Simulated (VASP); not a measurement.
Input of a VASP 6.6.1 run:

The input INCAR:

```
SYSTEM = Ce2O
PREC = Accurate ; ENCUT = 520
EDIFF = 1E-7 ; ISMEAR = -1
SIGMA = 0.06122561905347299 ; LREAL = .FALSE.
LASPH = .TRUE. ; NELM = 80
ALGO = Normal ; ISIF = 2
LWAVE = .FALSE. ; LCHARG = .FALSE.
GGA = PE ; NBANDS = 22
```

The input KPOINTS:

```
Automatic mesh
0
G
  16 16 16
  0 0 0
```

The input POSCAR:

```
Ce2O
1.0
    0.0000000000      3.0584716405      3.0584716405
    3.0584716405      0.0000000000      3.0584716405
    3.0584716405      3.0584716405      0.0000000000
Ce O
2 1
Direct
    0.2500000000      0.2500000000      0.2500000000
    0.7500000000      0.7500000000      0.7500000000
    0.0000000000      0.0000000000      0.0000000000
```

Potentials or basis: VASP PAW PBE potentials, release 64 (Ce, O).

Run with:

```bash
$ cat potpaw_PBE.64/Ce/POTCAR potpaw_PBE.64/O/POTCAR > POTCAR
$ mpirun -np 1 vasp_std > vasp.out
```

(1) Estimate the pressure.

(2) Predict the band gap on the k mesh.

## Answers

(1) -2.0 GPa.

(2) zero (band 15 reaches 9.93 eV, above the bottom of band 16 at 9.84 eV).

Caveat: spin-orbit coupling is left out, which moves the levels of the heavy elements; the run has no spin polarisation; without U or exact exchange the f levels are misplaced, which can close gaps and shift moments and volumes.

The PBE single point behind this (3 atoms in its input) needed 7.3 min on one MPI rank of virtual AMD Turin. The host was shared with other jobs.
